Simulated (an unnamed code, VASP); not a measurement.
**Two plane-wave programs on CaMg**

File INCAR:

```
ALGO = Normal
EDIFF = 1E-6
ENCUT = 520
ISIF = 2
ISMEAR = 0
LASPH = T
LCHARG = T
LELF = T
LREAL = F
LVHAR = T
LWAVE = F
NBANDS = 13
NELM = 60
PREC = Accurate
SIGMA = 0.15
```

File KPOINTS:

```
k-points
0
Gamma
  15 15 8
```

Contents of POSCAR:

```
CaMg
1.0
    3.5580749875      0.0000000000      0.0000000000
   -1.7790374937      3.0813833277      0.0000000000
    0.0000000000      0.0000000000      5.7066324700
Ca Mg
1 1
Direct
    0.0000000000      0.0000000000      0.5000000000
    0.6666666667      0.3333333333      0.0000000000
```

Input for the unnamed code:

```yaml
crystal:
  lattice:
    - [3.5580749875, 0.0, 0.0]
    - [-1.7790374937, 3.0813833277, 0.0]
    - [0.0, 0.0, 5.70663247]
  atoms:
    - { symbol: Ca, position: [0.0, 0.0, 0.5] }
    - { symbol: Mg, position: [0.6666666667, 0.3333333333, 0.0] }
basis:
  ecutwfc: 420
kpoints:
  mp_grid: { grid: [15, 15, 8] }
hamiltonian:
  xc: lda
scf:
  occupations: { method: gaussian, width: 0.15 }
output:
  forces: true
  stress: true
  eigenvalues: true
```

Change from the starting cell: strain -0.030 along x and y, +0.015 along z, atoms carried along.

Alike in both runs: task single point; functional LDA; k mesh 15 × 15 × 8; occupations gaussian, width 0.15 eV; no spin polarisation.

|  | VASP | unnamed code |
| --- | --- | --- |
| version | VASP 6.6.1 | unnamed code |
| potentials or method | VASP PAW LDA potentials, release 64 (Ca_sv, Mg) | scalar-relativistic, plane waves, PAW |
| plane-wave cutoff (eV) | 520 | 420 |
| valence electrons in the cell | 12 | 20 |

```csv
,VASP,unnamed code,unnamed code less VASP
gap on the k mesh at the Fermi level (eV),none,none,-
pressure (GPa),-1.2,-1.0,+0.18
"traceless stress, the component that is largest in VASP (GPa)",-1.54,-1.45,+0.087
```

LDA's correlation is that of Perdew and Zunger in VASP and of Perdew and Wang (1992) in the unnamed code. A gap of «none» marks a metal or a gap that the smearing closes. VASP's potentials hold 12 valence electrons a cell and the unnamed code's 20, so a difference there can come from the potentials and not from the codes.
